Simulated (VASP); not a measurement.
# WS2 in VASP: further runs

Runs on WS2. Level: PBE+D3(BJ). Tasks: single point.

Program: VASP 6.6.1. These are calculated values, not measurements. Logs are shortened: lines on timing, memory, paths and dates and some standing lists are left out, and cuts for length are marked.

### 1 The cell of the first run

The cell holds a slab with vacuum, 12 atoms: a = 6.319 Å, b = 6.319 Å, c = 20.152 Å, α = 90.00°, β = 90.00°, γ = 120.00°.

### 2 Single point, PBE+D3(BJ)

The input, INCAR:

```
PREC = Accurate ; ENCUT = 400
EDIFF = 1E-6 ; ISMEAR = 0
SIGMA = 0.05 ; LREAL = False
LASPH = True ; NELM = 120
ALGO = Normal ; ISIF = 2
LWAVE = False ; LCHARG = True
LDIPOL = True ; IDIPOL = 3
DIPOL = 0.5 0.5 0.277 ; GGA = PE
IVDW = 12 ; LELF = True
LVHAR = True ; LVACPOTAV = True
NBANDS = 64 ; GGA_COMPAT = False
NELMDL = -8
```

The input, KPOINTS:

```
regular mesh
0
Gamma
  6 6 1
```

The input, POSCAR:

```
WS2
1.0
    6.3191978095      0.0000000000      0.0000000000
   -3.1595989048      5.4725858346      0.0000000000
    0.0000000000      0.0000000000     20.1518824825
W S
4 8
Direct
    0.0000000000      0.0000000000      0.2766957998
    0.0000000000      0.5000000000      0.2766957998
    0.5000000000      0.0000000000      0.2766957998
    0.5000000000      0.5000000000      0.2766957998
    0.1666666667      0.3333333333      0.3548989772
    0.1666666667      0.8333333333      0.3548989772
    0.6666666667      0.3333333333      0.3548989772
    0.6666666667      0.8333333333      0.3548989772
    0.1666666667      0.3333333333      0.1984926224
    0.1666666667      0.8333333333      0.1984926224
    0.6666666667      0.3333333333      0.1984926224
    0.6666666667      0.8333333333      0.1984926224
```

Potentials or basis: VASP PAW PBE potentials, release 64 (W_sv, S).

Command:

```console
cat potpaw_PBE.64/W_sv/POTCAR potpaw_PBE.64/S/POTCAR > POTCAR
mpirun -np 1 vasp_std > vasp.out
```

OUTCAR:

```text
PREC = Accurate
   ENCUT = 400
   EDIFF = 1E-6
   ISMEAR = 0
   LREAL = False
   LASPH = True
   NELM = 120
   ISIF = 2
   GGA = PE
   IVDW = 12
   NELMDL = -8
 IVDW          = 12

 ion  position               nearest neighbor table
   1  0.000  0.000  0.277-   8 2.41  12 2.41   9 2.41   5 2.41  10 2.41   6 2.41   3 3.16   3 3.16
                             4 3.16   4 3.16   2 3.16   2 3.16
   2  0.000  0.500  0.277-   7 2.41  11 2.41  10 2.41   6 2.41   5 2.41   9 2.41   4 3.16   4 3.16
                             3 3.16   3 3.16   1 3.16   1 3.16
   3  0.500  0.000  0.277-   6 2.41  10 2.41   7 2.41  11 2.41   8 2.41  12 2.41   1 3.16   1 3.16
                             2 3.16   2 3.16   4 3.16   4 3.16
   4  0.500  0.500  0.277-   5 2.41   9 2.41   8 2.41  12 2.41  11 2.41   7 2.41   2 3.16   2 3.16
                             1 3.16   1 3.16   3 3.16   3 3.16
   5  0.167  0.333  0.355-   4 2.41   1 2.41   2 2.41
   6  0.167  0.833  0.355-   3 2.41   2 2.41   1 2.41
   7  0.667  0.333  0.355-   2 2.41   3 2.41   4 2.41
   8  0.667  0.833  0.355-   1 2.41   4 2.41   3 2.41
   9  0.167  0.333  0.198-   4 2.41   1 2.41   2 2.41
  10  0.167  0.833  0.198-   3 2.41   2 2.41   1 2.41
  11  0.667  0.333  0.198-   2 2.41   3 2.41   4 2.41
  12  0.667  0.833  0.198-   1 2.41   4 2.41   3 2.41

  LATTYP: Found a hexagonal cell.
 ALAT       =     6.3191978095
 C/A-ratio  =     3.1889937758

  Lattice vectors:

 A1 = (   6.3191978095,   0.0000000000,   0.0000000000)
 A2 = (  -3.1595989048,   5.4725858346,   0.0000000000)
 A3 = (   0.0000000000,   0.0000000000,  20.1518824825)

Analysis of symmetry for initial positions (statically):
=====================================================================
 Subroutine PRICEL returns following result:

  LATTYP: Found a hexagonal cell.
 ALAT       =     3.1595989048
 C/A-ratio  =     6.3779875516

  Lattice vectors:

 A1 = (   3.1595989048,   0.0000000000,   0.0000000000)
 A2 = (  -1.5797994524,   2.7362929173,   0.0000000000)
 A3 = (   0.0000000000,   0.0000000000,  20.1518824825)

   4 primitive cells build up your supercell.

 Routine SETGRP: Setting up the symmetry group for a
 hexagonal supercell.

 Subroutine GETGRP returns: Found 12 space group operations
 (whereof  6 operations were pure point group operations)
 out of a pool of 24 trial point group operations.

The static configuration has the point symmetry C_3v.
 The point group associated with its full space group is D_3h.

Analysis of symmetry for dynamics (positions and initial velocities):
=====================================================================
 Subroutine PRICEL returns following result:

  LATTYP: Found a hexagonal cell.
 ALAT       =     3.1595989048
 C/A-ratio  =     6.3779875516

  Lattice vectors:

 A1 = (   3.1595989048,   0.0000000000,   0.0000000000)
 A2 = (  -1.5797994524,   2.7362929173,   0.0000000000)
 A3 = (   0.0000000000,   0.0000000000,  20.1518824825)

   4 primitive cells build up your supercell.

 Routine SETGRP: Setting up the symmetry group for a
 hexagonal supercell.

 Subroutine GETGRP returns: Found 12 space group operations
 (whereof  6 operations were pure point group operations)
 out of a pool of 24 trial point group operations.

The dynamic configuration has the point symmetry C_3v.
 The point group associated with its full space group is D_3h.

 Subroutine INISYM returns: Found 12 space group operations
 (whereof  6 operations are pure point group operations),
 and found     4 'primitive' translations

----------------------------------------------------------------------------------------

                                     Primitive cell

  volume of cell :     174.2249

  direct lattice vectors                    reciprocal lattice vectors
     3.159598905  0.000000000  0.000000000     0.316495869  0.182728975  0.000000000
    -1.579799452  2.736292917  0.000000000     0.000000000  0.365457950  0.000000000
     0.000000000  0.000000000 20.151882482     0.000000000  0.000000000  0.049623156

  length of vectors
     3.159598905  3.159598905 20.151882482     0.365457950  0.365457950  0.049623156

  position of ions in fractional coordinates (direct lattice)
     0.000000000  0.000000000  0.276695800
     0.333333333  0.666666667  0.354898977
     0.333333333  0.666666667  0.198492622

  ion indices of the primitive-cell ions
   primitive index   ion index
                 1           1
                 2           6
                 3          10

----------------------------------------------------------------------------------------

 KPOINTS: regular mesh

Automatic generation of k-mesh.
 Grid dimensions read from file:
 generate k-points for:    6    6    1

 Generating k-lattice:

  Cartesian coordinates                     Fractional coordinates (reciprocal lattice)
     0.026374656  0.015227415  0.000000000     0.166666667  0.000000000  0.000000000
     0.000000000  0.030454829  0.000000000     0.000000000  0.166666667  0.000000000
     0.000000000  0.000000000  0.049623156     0.000000000  0.000000000  1.000000000

  Length of vectors
     0.030454829  0.030454829  0.049623156

  Shift w.r.t. Gamma in fractional coordinates (k-lattice)
     0.000000000  0.000000000  0.000000000

 Subroutine IBZKPT returns following result:
 ===========================================

 Found      7 irreducible k-points:

 Following reciprocal coordinates:
            Coordinates               Weight
  0.000000  0.000000  0.000000      1.000000
  0.166667  0.000000  0.000000      6.000000
  0.333333  0.000000  0.000000      6.000000
  0.500000  0.000000  0.000000      3.000000
  0.166667  0.166667  0.000000      6.000000
  0.333333  0.166667  0.000000     12.000000
  0.333333  0.333333  0.000000      2.000000
   k-points           NKPTS =      7   k-points in BZ     NKDIM =      7   number of bands    NBANDS=     64
   number of dos      NEDOS =    301   number of ions     NIONS =     12
   total plane-waves  NPLWV = 246960
   dimension x,y,z NGX =    42 NGY =   42 NGZ =  140
   dimension x,y,z NGXF=    84 NGYF=   84 NGZF=  280
   ions per type =               4   8
   NGX,Y,Z   is equivalent  to a cutoff of  11.05, 11.05, 11.55 a.u.
   NGXF,Y,Z  is equivalent  to a cutoff of  22.10, 22.10, 23.10 a.u.
 SYSTEM =  unknown system
   PREC   = accura    normal or accurate (medium, high low for compatibility)
   ISTART =      0    job   : 0-new  1-cont  2-samecut
   ICHARG =      2    charge: 1-file 2-atom 10-const
   ISPIN  =      1    spin polarized calculation?
   LNONCOLLINEAR =      F non collinear calculations
   LSORBIT =      F    spin-orbit coupling
   LASPH  =      T    aspherical Exc in radial PAW
   ENCUT  =  400.0 eV  29.40 Ry    5.42 a.u.  10.31 10.31 32.86*2*pi/ulx,y,z
   NELM   =    120;   NELMIN=  2; NELMDL= -8     # of ELM steps
   EDIFF  = 0.1E-05   stopping-criterion for ELM
   LREAL  =      F    real-space projection
   EDIFFG = 0.1E-04   stopping-criterion for IOM
   NSW    =      0    number of steps for IOM
   IBRION =     -1    ionic relax: 0-MD 1-quasi-New 2-CG
   NFREE  =      0    steps in history (QN), initial steepest desc. (CG)
   ISIF   =      2    stress and relaxation
   ISYM   =      2    0-nonsym 1-usesym 2-fastsym
   POTIM  = 0.5000    time-step for ionic-motion
   TEBEG  =    0.0;   TEEND  =   0.0 temperature during run
   PSTRESS=    0.0 pullay stress
   NELECT =     104.0000    total number of electrons
   NUPDOWN=      -1.0000    fix difference up-down
   EMIN   =  10.00;   EMAX   =-10.00  energy-range for DOS
   EFERMI =   0.00;   METHOD = LEGACY
   ISMEAR =     0;   SIGMA  =   0.05  broadening in eV -4-tet -1-fermi 0-gaus
   EFERMI_NEDOS =   21; number of points for ismear=-14 and -15
   IALGO  =     38    algorithm
   IMIX   =      4    mixing-type and parameters
     AMIX     =   0.40;   BMIX     =  1.00
     AMIX_MAG =   1.60;   BMIX_MAG =  1.00
  volume/ion in A,a.u.               =      58.07       391.91
  Fermi-wavevector in a.u.,A,eV,Ry     =   0.868352  1.640948 10.259276  0.754035
  Thomas-Fermi vector in A             =   1.987018
   LORBIT       =      0    0 simple, 1 ext, 2 COOP (PROOUT), +10 PAW based schemes
   GGA     = PE    functional components
   LHFCALC =     F    Hartree Fock is set to
   AEXX    =    0.0000 exact exchange contribution
   IVDW    =    12    specifies the selected vdW correction
   LEPSILON=     F    determine dielectric tensor
   LRPA    =     F    only Hartree local field effects (RPA)
 non-spin polarized calculation
 Gauss-broadening in eV      SIGMA  =   0.05
  energy-cutoff  :      400.00
  volume of cell :      696.90
 maximum number of plane-waves:     12731
 NGX is ok and might be reduce to    42
   NGX = 21   NGY = 21   NGZ = 65

 dipolmoment           0.000000      0.000000      0.000039 electrons x Angstroem

 number of electron     104.0000035 magnetization

 dipolmoment           0.000000      0.000000     -0.000003 electrons x Angstroem

 Free energy of the ion-electron system (eV)
  ---------------------------------------------------
  ext. energy  EPLUGINS =         0.00000000
  ---------------------------------------------------
  free energy    TOTEN  =       -94.66124043 eV

  energy without entropy =      -94.66124043  energy(sigma->0) =      -94.66124043

 E-fermi :  -1.4301     XC(G=0):  -3.8561

 val. band max:       -1.8342197716   @ k =   0.3333   0.3333   0.0000
 cond. band min:       0.0882606747   @ k =   0.3333   0.3333   0.0000
 fundamental gap:      1.9224804463
 Fermi energy:        -1.4300916764

 k-point     1 :       0.0000    0.0000    0.0000
  band No.  band energies     occupation
      1     -75.8424      2.00000
      2     -75.8239      2.00000
      3     -75.8239      2.00000
      4     -75.8239      2.00000
      5     -40.2750      2.00000
      6     -40.2750      2.00000
[... 458 lines left out ...]
     63       1.4578      0.00000
     64       2.2408      0.00000

------------------------ aborting loop because EDIFF is reached ----------------------------------------

 Edisp (eV)   -3.72335

 E8    (eV) :    -1.6735

  FORCE on cell =-STRESS in cart. coord.  units (eV):
  Direction    XX          YY          ZZ          XY          YZ          ZX
  --------------------------------------------------------------------------------------
  -------------------------------------------------------------------------------------
  Total      -0.05991    -0.05991    -0.07139     0.00000     0.00000     0.00000
  in kB      -0.13774    -0.13774    -0.16413     0.00000     0.00000     0.00000
  external pressure =       -0.15 kB  Pullay stress =        0.00 kB

 VOLUME and BASIS-vectors are now :
 -----------------------------------------------------------------------------
  energy-cutoff  :      400.00
  volume of cell :      696.90
      direct lattice vectors                 reciprocal lattice vectors
     6.319197810  0.000000000  0.000000000     0.158247934  0.091364487  0.000000000
    -3.159598905  5.472585835  0.000000000     0.000000000  0.182728975  0.000000000
     0.000000000  0.000000000 20.151882482     0.000000000  0.000000000  0.049623156

 POSITION                                       TOTAL-FORCE (eV/Angst)
 -----------------------------------------------------------------------------------
      0.00000      0.00000      5.57594        -0.000000      0.000000      0.000000
     -1.57980      2.73629      5.57594         0.000000      0.000000      0.000000
      3.15960      0.00000      5.57594        -0.000000      0.000000      0.000000
      1.57980      2.73629      5.57594        -0.000000      0.000000      0.000000
      0.00000      1.82420      7.15188         0.000000     -0.000000      0.005512
     -1.57980      4.56049      7.15188         0.000000     -0.000000      0.005512
      3.15960      1.82420      7.15188        -0.000000     -0.000000      0.005512
      1.57980      4.56049      7.15188         0.000000     -0.000000      0.005512
      0.00000      1.82420      4.00000         0.000000     -0.000000     -0.005512
     -1.57980      4.56049      4.00000         0.000000      0.000000     -0.005512
      3.15960      1.82420      4.00000        -0.000000     -0.000000     -0.005512
      1.57980      4.56049      4.00000        -0.000000      0.000000     -0.005512
 -----------------------------------------------------------------------------------
    total drift:                               -0.000002      0.000001     -0.000144

  FREE ENERGIE OF THE ION-ELECTRON SYSTEM (eV)
  ---------------------------------------------------
  free  energy   TOTEN  =       -98.3845939965 eV

  energy  without entropy=      -98.3845939965  energy(sigma->0) =      -98.38459400

 vacuum level on the upper side and lower side of the slab         3.819         3.819
```

Wall time 14 min (1 thread of Oxide Virtual Turin-like, shared host); peak memory 0.54 GiB.

What came out:

| Item | Value |
| --- | --- |
| Free energy | -98.3846 eV |
| Largest force | 0.006 eV/Å |
| Band gap on the k mesh | 1.92 eV |
| Dispersion energy per atom | -0.310 eV |

Forces in eV/Å, atoms in the order of the input:
```
W    0.000  0.000  0.000
W    0.000  0.000  0.000
W    0.000  0.000  0.000
W    0.000  0.000  0.000
S    0.000  0.000  0.006
S    0.000  0.000  0.006
S    0.000  0.000  0.006
S    0.000  0.000  0.006
S    0.000  0.000 -0.006
S    0.000  0.000 -0.006
S    0.000  0.000 -0.006
S    0.000  0.000 -0.006
```

Caveat: spin-orbit coupling is left out, which moves the levels of the heavy elements.

### 3 Single point, PBE+D3(BJ)

This run uses another cell than the first one.

The input, INCAR:

```
ALGO = Normal
DIPOL = 0.5 0.5 0.264
EDIFF = 1E-6
ENCUT = 400
GGA = PE
GGA_COMPAT = F
IDIPOL = 3
ISIF = 2
ISMEAR = -1
IVDW = 12
LASPH = T
LCHARG = F
LDIPOL = T
LREAL = F
LWAVE = F
NBANDS = 64
NELM = 120
NELMDL = -8
PREC = Accurate
SIGMA = 0.05
```

The input, KPOINTS:

```
k-points
0
Gamma
  6 6 1
```

The input, POSCAR:

```
WS2
1.0
    6.3191977372      0.0000000001      0.0000000000
   -3.1595988687      5.4725857720      0.0000000000
    0.0000000000      0.0000000000     21.1518825352
W S
4 8
Direct
    0.0000000000      0.0000000000      0.2636144210
    0.0000000000      0.5000000000      0.2636144210
    0.5000000000      0.0000000000      0.2636144210
    0.5000000000      0.5000000000      0.2636144210
    0.1666666667      0.3333333333      0.3381203788
    0.1666666667      0.8333333333      0.3381203788
    0.6666666667      0.3333333333      0.3381203788
    0.6666666667      0.8333333333      0.3381203788
    0.1666666667      0.3333333333      0.1891084632
    0.1666666667      0.8333333333      0.1891084632
    0.6666666667      0.3333333333      0.1891084632
    0.6666666667      0.8333333333      0.1891084632
```

Potentials or basis: VASP PAW PBE potentials, release 64 (W_sv, S).

Command:

```console
cat potpaw_PBE.64/W_sv/POTCAR potpaw_PBE.64/S/POTCAR > POTCAR
mpirun -np 1 vasp_std > vasp.out
```

It took 8 min on 1 thread of Oxide Virtual Turin-like, shared host; peak memory 0.55 GiB.

Results (log left out):

- Free energy: -98.3833 eV
- Largest force: 0.005 eV/Å
- Band gap on the k mesh: 1.92 eV
- Dispersion energy per atom: -0.310 eV

Forces in eV/Å, atoms in the order of the input:
```
W    0.000  0.000  0.000
W    0.000  0.000  0.000
W    0.000  0.000  0.000
W    0.000  0.000  0.000
S    0.000  0.000  0.005
S    0.000  0.000  0.005
S    0.000  0.000  0.005
S    0.000  0.000  0.005
S    0.000  0.000 -0.005
S    0.000  0.000 -0.005
S    0.000  0.000 -0.005
S    0.000  0.000 -0.005
```

Levels at points of the mesh, in eV from the valence-band top:
| k point | band 49 | band 50 | band 51 | band 52 | band 53 | band 54 | band 55 | band 56 |
| --- | --- | --- | --- | --- | --- | --- | --- | --- |
| (0.00, 0.00, 0.00) | -0.96 | -0.96 | -0.96 | -0.14 | 2.94 | 2.94 | 2.95 | 2.95 |
| (0.50, 0.00, 0.00) | -0.91 | -0.91 | -0.60 | -0.60 | 2.28 | 2.28 | 2.45 | 2.45 |

Caveat: spin-orbit coupling is left out, which moves the levels of the heavy elements.
